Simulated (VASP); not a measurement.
# Si16C17 (a cell with a defect) in VASP: single point with PBE

Aim: the single point of Si16C17 (a cell with a defect) with PBE.

All numbers are computed with VASP 6.6.1; they aren't measurements. Logs are shortened: lines on timing, memory, paths and dates and some standing lists are left out, and cuts for length are marked.

## (1) The cell of the first run

The cell holds a defect, 33 atoms: a = 6.184 Å, b = 6.184 Å, c = 10.149 Å, α = 90.00°, β = 90.00°, γ = 120.00°.

## (2) Single point, PBE

The input, INCAR:

```
SYSTEM = Si16C17
PREC = Accurate ; ENCUT = 520
EDIFF = 1E-6 ; ISMEAR = 0
SIGMA = 0.02 ; LREAL = Auto
LASPH = .TRUE. ; NELM = 80
ALGO = Fast ; ISIF = 2
LWAVE = .FALSE. ; LCHARG = .TRUE.
GGA = PE ; LELF = .TRUE.
LVHAR = .TRUE. ; NBANDS = 88
```

The input, KPOINTS:

```
regular mesh
0
G
  2 2 2
  0 0 0
```

The input, POSCAR:

```
Si16C17
1.0
    6.1838730322      0.0000000000      0.0000000000
   -3.0919365161      5.3553911397      0.0000000000
    0.0000000000      0.0000000000     10.1485845858
Si C
16 17
Direct
    0.1655184830      0.3338196881      0.2501660186
    0.1671752345      0.3321664008      0.7507806567
    0.1718129022      0.8384086023      0.2517272215
    0.1704487422      0.8342122701      0.7430061735
    0.6608939772      0.3276352659      0.2517944230
    0.6651130063      0.3289037073      0.7429936595
    0.6422234843      0.8571894900      0.2664401107
    0.6681758176      0.8311863473      0.7469465260
    0.3313871037      0.1679005280      0.4980445260
    0.3354654852      0.1639334975      0.9954279747
    0.3273056232      0.6656570747      0.5040192508
    0.3393142559      0.6664364762      0.9986976917
    0.8336443449      0.1719730597      0.5040277249
    0.8329535015      0.1600824249      0.9986959181
    0.8279939098      0.6712994264      0.4905185504
    0.8451141207      0.6542603348      0.9733936705
    0.1649122918      0.3343770704      0.4373339910
    0.1680458922      0.3313251924      0.9389597061
    0.1675699153      0.8343334564      0.4384415346
    0.1806229878      0.8363191190      0.9276047236
    0.6649547153      0.3316922992      0.4384949411
    0.6630712128      0.3187666326      0.9276002895
    0.6547060708      0.8445633348      0.4494517399
    0.6728590946      0.8265218888      0.9370036698
    0.3319144265      0.1674017782      0.1847228039
    0.3323324865      0.1669810807      0.6837401749
    0.3333730307      0.6680109644      0.1881254459
    0.3324263974      0.6623394832      0.6890199260
    0.8313320886      0.1660859080      0.1881316536
    0.8369852500      0.1668968665      0.6890246557
    0.8017467248      0.6973283375      0.2452113375
    0.8341064780      0.6652470206      0.6832832639
   -0.1126433487     -0.3878181716      0.1455454194
```

Potentials or basis: VASP PAW PBE potentials, release 64 (Si, C).

Run with:

```sh
$ cat potpaw_PBE.64/Si/POTCAR potpaw_PBE.64/C/POTCAR > POTCAR
$ mpirun -np 1 vasp_std > vasp.out
```

OUTCAR:

```text
SYSTEM = Si16C17
   PREC = Accurate
   ENCUT = 520
   EDIFF = 1E-6
   ISMEAR = 0
   LREAL = Auto
   LASPH = .TRUE.
   NELM = 80
   ISIF = 2
   GGA = PE

 ion  position               nearest neighbor table
   1  0.166  0.334  0.250-  29 1.90  27 1.90  17 1.90  25 1.90   9 3.08   5 3.08   3 3.08   3 3.10
                             5 3.10   7 3.11   7 3.11  14 3.11  12 3.11  11 3.13  13 3.13
   2  0.167  0.332  0.751-  28 1.88  30 1.88  26 1.90  18 1.91  10 3.07  11 3.08  13 3.08  14 3.09
                            12 3.09   6 3.09   4 3.09   8 3.09   8 3.09   4 3.10   6 3.10   9 3.11
   3  0.172  0.838  0.252-  25 1.89  27 1.89  19 1.90  33 1.94  31 2.00   7 2.86   5 3.02  15 3.04
                             9 3.06   1 3.08   1 3.10  11 3.11  10 3.13  12 3.15
   4  0.170  0.834  0.743-  28 1.87  20 1.87  26 1.88  32 1.90  16 2.92  11 2.99   6 3.06   9 3.06
                             8 3.09   2 3.09   2 3.10   8 3.10  10 3.11   6 3.12
   5  0.661  0.328  0.252-  25 1.89  29 1.89  21 1.89  33 1.94  31 2.00   7 2.86   3 3.02  15 3.04
                             9 3.06   1 3.08   1 3.10  13 3.11  10 3.13  14 3.15
   6  0.665  0.329  0.743-  30 1.87  22 1.87  26 1.88  32 1.90  16 2.92  13 2.99   4 3.06   9 3.06
                             8 3.09   2 3.09   2 3.10   8 3.10  10 3.11   4 3.12
   7  0.642  0.857  0.266-  31 1.72  27 1.85  29 1.85  23 1.86   3 2.86   5 2.86  13 2.95  11 2.95
                            15 3.02   1 3.11   1 3.11
   8  0.668  0.831  0.747-  32 1.89  30 1.89  28 1.89  24 1.93  16 2.98  13 3.07  11 3.07   4 3.09
                             6 3.09   2 3.09   2 3.09   6 3.10   4 3.10  12 3.10  14 3.10  15 3.12
   9  0.331  0.168  0.498-  26 1.88  21 1.89  19 1.89  17 1.89   5 3.06   3 3.06   4 3.06   6 3.06
                             1 3.08  13 3.09  11 3.09  15 3.09  15 3.09  11 3.09  13 3.09   2 3.11
  10  0.335  0.164  0.995-  18 1.88  22 1.89  20 1.89  25 1.92   2 3.07  14 3.09  12 3.09  12 3.10
                            14 3.10  16 3.10  16 3.10   6 3.11   4 3.11   3 3.13   5 3.13
  11  0.327  0.666  0.504-  23 1.84  28 1.88  19 1.88  17 1.90   7 2.95   4 2.99  13 3.05   8 3.07
                             2 3.08  15 3.08   9 3.09   9 3.09   3 3.11  15 3.11   1 3.13  13 3.13
  12  0.339  0.666  0.999-  24 1.89  18 1.89  20 1.90  27 1.92  16 3.03  14 3.05   2 3.09  10 3.09
                            10 3.10   8 3.10   1 3.11  14 3.13   3 3.15
  13  0.834  0.172  0.504-  23 1.84  30 1.88  21 1.88  17 1.90   7 2.95   6 2.99  11 3.05   8 3.07
                             2 3.08  15 3.08   9 3.09   9 3.09   5 3.11  15 3.11   1 3.13  11 3.13
  14  0.833  0.160  0.999-  24 1.89  18 1.89  22 1.90  29 1.92  16 3.03  12 3.05   2 3.09  10 3.09
                            10 3.10   8 3.10   1 3.11  12 3.13   5 3.15
  15  0.828  0.671  0.491-  19 1.89  21 1.89  23 1.90  32 1.96  31 2.51   7 3.02   5 3.04   3 3.04
                            13 3.08  11 3.08   9 3.09   9 3.09  11 3.11  13 3.11   8 3.12
  16  0.845  0.654  0.973-  33 1.80  22 1.86  20 1.86  24 1.88   4 2.92   6 2.92   8 2.98  14 3.03
                            12 3.03  10 3.10  10 3.10
  17  0.165  0.334  0.437-   9 1.89  13 1.90  11 1.90   1 1.90
  18  0.168  0.331  0.939-  10 1.88  14 1.89  12 1.89   2 1.91
  19  0.168  0.834  0.438-  11 1.88   9 1.89  15 1.89   3 1.90
  20  0.181  0.836  0.928-  16 1.86   4 1.87  10 1.89  12 1.90
  21  0.665  0.332  0.438-  13 1.88   9 1.89  15 1.89   5 1.89
  22  0.663  0.319  0.928-  16 1.86   6 1.87  10 1.89  14 1.90
  23  0.655  0.845  0.449-  11 1.84  13 1.84   7 1.86  15 1.90
  24  0.673  0.827  0.937-  16 1.88  12 1.89  14 1.89   8 1.93
  25  0.332  0.167  0.185-   3 1.89   5 1.89   1 1.90  10 1.92
  26  0.332  0.167  0.684-   4 1.88   6 1.88   9 1.88   2 1.90
  27  0.333  0.668  0.188-   7 1.85   3 1.89   1 1.90  12 1.92
  28  0.332  0.662  0.689-   4 1.87   2 1.88  11 1.88   8 1.89
  29  0.831  0.166  0.188-   7 1.85   5 1.89   1 1.90  14 1.92
  30  0.837  0.167  0.689-   6 1.87   2 1.88  13 1.88   8 1.89
  31  0.802  0.697  0.245-  33 1.36   7 1.72   5 2.00   3 2.00  15 2.51
  32  0.834  0.665  0.683-   8 1.89   6 1.90   4 1.90  15 1.96
  33  0.887  0.612  0.146-  31 1.36  16 1.80   3 1.94   5 1.94

  LATTYP: Found a hexagonal cell.
 ALAT       =     6.1838730322
 C/A-ratio  =     1.6411372829

  Lattice vectors:

 A1 = (   6.1838730322,   0.0000000000,   0.0000000000)
 A2 = (  -3.0919365161,   5.3553911397,   0.0000000000)
 A3 = (   0.0000000000,   0.0000000000,  10.1485845858)

Analysis of symmetry for initial positions (statically):
=====================================================================
 Subroutine PRICEL returns:
 Original cell was already a primitive cell.

 Routine SETGRP: Setting up the symmetry group for a
 hexagonal supercell.

 Subroutine GETGRP returns: Found  1 space group operations
 (whereof  1 operations were pure point group operations)
 out of a pool of 24 trial point group operations.

The static configuration has the point symmetry C_1 .

Analysis of symmetry for dynamics (positions and initial velocities):
=====================================================================
 Subroutine PRICEL returns:
 Original cell was already a primitive cell.

 Routine SETGRP: Setting up the symmetry group for a
[... 120 lines left out ...]

 Found      8 irreducible k-points:

 Following reciprocal coordinates:
            Coordinates               Weight
  0.000000  0.000000  0.000000      1.000000
  0.500000  0.000000  0.000000      1.000000
  0.000000  0.500000  0.000000      1.000000
  0.500000  0.500000  0.000000      1.000000
  0.000000  0.000000  0.500000      1.000000
  0.500000  0.000000  0.500000      1.000000
  0.000000  0.500000  0.500000      1.000000
  0.500000  0.500000  0.500000      1.000000
   k-points           NKPTS =      8   k-points in BZ     NKDIM =      8   number of bands    NBANDS=     88
   number of dos      NEDOS =    301   number of ions     NIONS =     33
   total plane-waves  NPLWV = 184320
   dimension x,y,z NGX =    48 NGY =   48 NGZ =   80
   dimension x,y,z NGXF=    96 NGYF=   96 NGZF=  160
   ions per type =              16  17
   NGX,Y,Z   is equivalent  to a cutoff of  12.90, 12.90, 13.10 a.u.
   NGXF,Y,Z  is equivalent  to a cutoff of  25.81, 25.81, 26.21 a.u.
 SYSTEM =  Si16C17
   PREC   = accura    normal or accurate (medium, high low for compatibility)
   ISTART =      0    job   : 0-new  1-cont  2-samecut
   ICHARG =      2    charge: 1-file 2-atom 10-const
   ISPIN  =      1    spin polarized calculation?
   LNONCOLLINEAR =      F non collinear calculations
   LSORBIT =      F    spin-orbit coupling
   LASPH  =      T    aspherical Exc in radial PAW
   ENCUT  =  520.0 eV  38.22 Ry    6.18 a.u.  11.50 11.50 18.87*2*pi/ulx,y,z
   NELM   =     80;   NELMIN=  2; NELMDL= -5     # of ELM steps
   EDIFF  = 0.1E-05   stopping-criterion for ELM
   LREAL  =      T    real-space projection
   EDIFFG = 0.1E-04   stopping-criterion for IOM
   NSW    =      0    number of steps for IOM
   IBRION =     -1    ionic relax: 0-MD 1-quasi-New 2-CG
   NFREE  =      0    steps in history (QN), initial steepest desc. (CG)
   ISIF   =      2    stress and relaxation
   ISYM   =      2    0-nonsym 1-usesym 2-fastsym
   POTIM  = 0.5000    time-step for ionic-motion
   TEBEG  =    0.0;   TEEND  =   0.0 temperature during run
   PSTRESS=    0.0 pullay stress
   NELECT =     132.0000    total number of electrons
   NUPDOWN=      -1.0000    fix difference up-down
   EMIN   =  10.00;   EMAX   =-10.00  energy-range for DOS
   EFERMI =   0.00;   METHOD = LEGACY
   ISMEAR =     0;   SIGMA  =   0.02  broadening in eV -4-tet -1-fermi 0-gaus
   EFERMI_NEDOS =   21; number of points for ismear=-14 and -15
   IALGO  =     68    algorithm
   IMIX   =      4    mixing-type and parameters
     AMIX     =   0.40;   BMIX     =  1.00
     AMIX_MAG =   1.60;   BMIX_MAG =  1.00
  volume/ion in A,a.u.               =      10.18        68.73
  Fermi-wavevector in a.u.,A,eV,Ry     =   1.198893  2.265579 19.556256  1.437344
  Thomas-Fermi vector in A             =   2.334770
   LORBIT       =      0    0 simple, 1 ext, 2 COOP (PROOUT), +10 PAW based schemes
   GGA     = PE    functional components
   LHFCALC =     F    Hartree Fock is set to
   AEXX    =    0.0000 exact exchange contribution
   IVDW    =     0    specifies the selected vdW correction
   LEPSILON=     F    determine dielectric tensor
   LRPA    =     F    only Hartree local field effects (RPA)
 non-spin polarized calculation
 RMM-DIIS sequential band-by-band and
 Gauss-broadening in eV      SIGMA  =   0.02
  energy-cutoff  :      520.00
  volume of cell :      336.09
 maximum number of plane-waves:      9074
 NGX is ok and might be reduce to    48

 number of electron     131.9999999 magnetization

 Free energy of the ion-electron system (eV)
  ---------------------------------------------------
  ext. energy  EPLUGINS =         0.00000000
  ---------------------------------------------------
  free energy    TOTEN  =      -242.73537791 eV

  energy without entropy =     -242.73537791  energy(sigma->0) =     -242.73537791

 E-fermi :   9.3203     XC(G=0): -11.3808

 val. band max:        9.1994780220   @ k =   0.0000   0.5000   0.5000
 cond. band min:      10.2571779722   @ k =   0.5000   0.5000   0.5000
 fundamental gap:      1.0576999503
 Fermi energy:         9.3202820159

 k-point     1 :       0.0000    0.0000    0.0000
  band No.  band energies     occupation
      1      -8.1389      2.00000
      2      -6.8261      2.00000
      3      -6.1428      2.00000
      4      -5.3666      2.00000
      5      -4.0823      2.00000
      6      -4.0482      2.00000
[... 637 lines left out ...]
     77      13.4840      0.00000
     78      13.5583      0.00000
 [bands above 78 left out]

------------------------ aborting loop because EDIFF is reached ----------------------------------------

  FORCE on cell =-STRESS in cart. coord.  units (eV):
  Direction    XX          YY          ZZ          XY          YZ          ZX
  --------------------------------------------------------------------------------------
  -------------------------------------------------------------------------------------
  Total       17.3959225     11.1780355     14.4230451     -5.3548807      2.4983334     -4.3494748
  in kB       82.9279272     53.2867008     68.7559533    -25.5271981     11.9097801    -20.7343376
  external PRESSURE =      68.3235271 kB  Pullay stress =       0.0000000 kB

 VOLUME and BASIS-vectors are now :
 -----------------------------------------------------------------------------
  energy-cutoff  :      520.00
  volume of cell :      336.09
      direct lattice vectors                 reciprocal lattice vectors
     6.183873032  0.000000000  0.000000000     0.161710953  0.093363862  0.000000000
    -3.091936516  5.355391140  0.000000000     0.000000000  0.186727724  0.000000000
     0.000000000  0.000000000 10.148584586     0.000000000  0.000000000  0.098535908

 POSITION                                       TOTAL-FORCE (eV/Angst)
 -----------------------------------------------------------------------------------
     -0.00860      1.78773      2.53883         0.004125     -0.001196     -0.001730
      0.00675      1.77888      7.61936        -0.005447      0.002711     -0.000048
     -1.52984      4.49001      2.55467        -0.004926      0.001598      0.000112
     -1.52530      4.46753      7.54046        -0.001881      0.000144      0.003041
      3.07386      1.75462      2.55536        -0.003069     -0.000476     -0.000772
      3.09603      1.76141      7.54033         0.000821      0.001782      0.003700
[... 25 lines left out ...]
      3.10111      3.56266      6.93436        -0.002632      0.001459      0.015705
      3.59447      3.27847      1.47708         0.034035     -0.019426     -0.071247
 -----------------------------------------------------------------------------------
    total drift:                                0.018154      0.003869      0.036997

  FREE ENERGIE OF THE ION-ELECTRON SYSTEM (eV)
  ---------------------------------------------------
  free  energy   TOTEN  =      -242.7353779136 eV

  energy  without entropy=     -242.7353779136  energy(sigma->0) =     -242.73537791
```

Run time: 9.1 min. Hardware: 1 thread of Oxide Virtual Turin-like, shared host; peak memory 0.46 GiB.

Results:

- Free energy: -242.7354 eV
- Pressure: 6.8 GPa
- Largest force: 0.085 eV/Å
- Band gap on the k mesh: zero (bands 66 and 67 overlap by 1.17 eV)

Forces in eV/Å, atoms in the order of the input:
```
Si   0.004 -0.001 -0.002
Si  -0.005  0.003  0.000
Si  -0.005  0.002  0.000
Si  -0.002  0.000  0.003
Si  -0.003  0.000 -0.001
Si   0.001  0.002  0.004
Si   0.024 -0.014 -0.005
Si  -0.004  0.000 -0.001
Si   0.005 -0.004 -0.001
Si  -0.002  0.000 -0.003
Si   0.004  0.002 -0.001
Si  -0.002 -0.003 -0.002
Si  -0.001 -0.006  0.000
Si   0.000  0.001 -0.001
Si   0.001  0.000 -0.003
Si   0.005 -0.002  0.018
C    0.002  0.000 -0.001
C   -0.005  0.004 -0.002
C    0.000 -0.004  0.005
C    0.000 -0.002 -0.007
C    0.004  0.008  0.003
C    0.000  0.002 -0.006
C   -0.005  0.003 -0.005
C    0.005 -0.001  0.004
C    0.000  0.000  0.006
C    0.004 -0.002  0.008
C    0.008 -0.005  0.002
C   -0.004  0.008 -0.007
C    0.007 -0.004  0.002
C   -0.009  0.002 -0.008
C   -0.057  0.030  0.055
C   -0.003  0.001  0.016
C    0.034 -0.019 -0.071
```

Caveat: the k points lie up to 0.59 Å⁻¹ apart, too coarse for converged energies and pressures of a metal.

The gap in the log of VASP goes by the Fermi energy; the results here count the filled bands.